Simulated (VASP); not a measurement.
## Ga2SbAs: single point with PBE

Crystal: Ga2SbAs.

```
As Sb Ga
1.0
     2.11100    1.24269    6.82145
    -2.06960    1.17099    6.82145
    -0.04139   -2.41367    6.82145
As Sb Ga
1 1 2
Direct
  0.00220 0.99832 0.99989
  0.50306 0.49662 0.50058
  0.62845 0.63165 0.62922
  0.11629 0.12341 0.12031
```

This cell differs from its parent crystal: shear xy strain +3.4%.

```json
{
  "Program": "VASP 6.6.1",
  "Task": "single point",
  "Functional": "PBE",
  "Potentials or basis": "VASP PAW PBE potentials, release 64 (As, Sb, Ga_d)",
  "Cutoff": "520 eV",
  "k mesh": "8 × 8 × 8",
  "Occupations": "fermi-dirac, width 0.02 eV",
  "Spin": "no spin polarisation",
  "Dipole correction": "no",
  "Further INCAR settings": "ALGO = Normal; EDIFF = 1e-06; NBANDS = 26"
}
```

```json
{
 "Pressure": "2.4 GPa",
 "Largest force": "0.064 eV/Å",
 "Band gap on the k mesh": "0.12 eV"
}
```

Forces in eV/Å, atoms in the order of the input:
```
As   0.027  0.001 -0.058
Sb   0.023 -0.002  0.054
Ga  -0.027  0.000  0.012
Ga  -0.023  0.002 -0.009
```

Stress tensor (GPa, compression positive):
```
 2.32 -1.25  0.36
-1.25  2.40 -0.01
 0.36 -0.01  2.49
```

Levels at points of the mesh, in eV from the valence-band top:
| k point | band 16 | band 17 | band 18 | band 19 | band 20 | band 21 |
| --- | --- | --- | --- | --- | --- | --- |
| (0.00, 0.00, 0.00) | -0.62 | -0.22 | -0.09 | 0.18 | 1.06 | 2.92 |
| (0.50, 0.00, 0.00) | -3.23 | -2.35 | -1.62 | 1.58 | 2.22 | 3.90 |
| (0.00, 0.50, 0.00) | -3.20 | -2.64 | -1.99 | 1.21 | 1.78 | 3.96 |
| (0.50, 0.50, 0.00) | -2.79 | -1.29 | -1.20 | 0.38 | 1.08 | 1.25 |
| (0.00, 0.00, 0.50) | -3.22 | -2.49 | -1.80 | 1.39 | 2.00 | 3.93 |
| (0.50, 0.00, 0.50) | -2.74 | -1.37 | -1.31 | 0.21 | 0.95 | 1.23 |
| (0.00, 0.50, 0.50) | -2.68 | -1.27 | -1.03 | 0.55 | 1.05 | 1.43 |
| (0.50, 0.50, 0.50) | -1.25 | -0.50 | -0.22 | 0.22 | 1.59 | 3.70 |

Run time: 17 min on 1 thread of Intel(R) Xeon(R) Platinum 8488C (Sapphire Rapids), on a shared host, peak memory 0.91 GiB.

Caveat: the cell differs from its parent crystal (shear xy strain +3.4%); spin-orbit coupling is left out, which moves the levels of the heavy elements. A k mesh can miss the band edges.
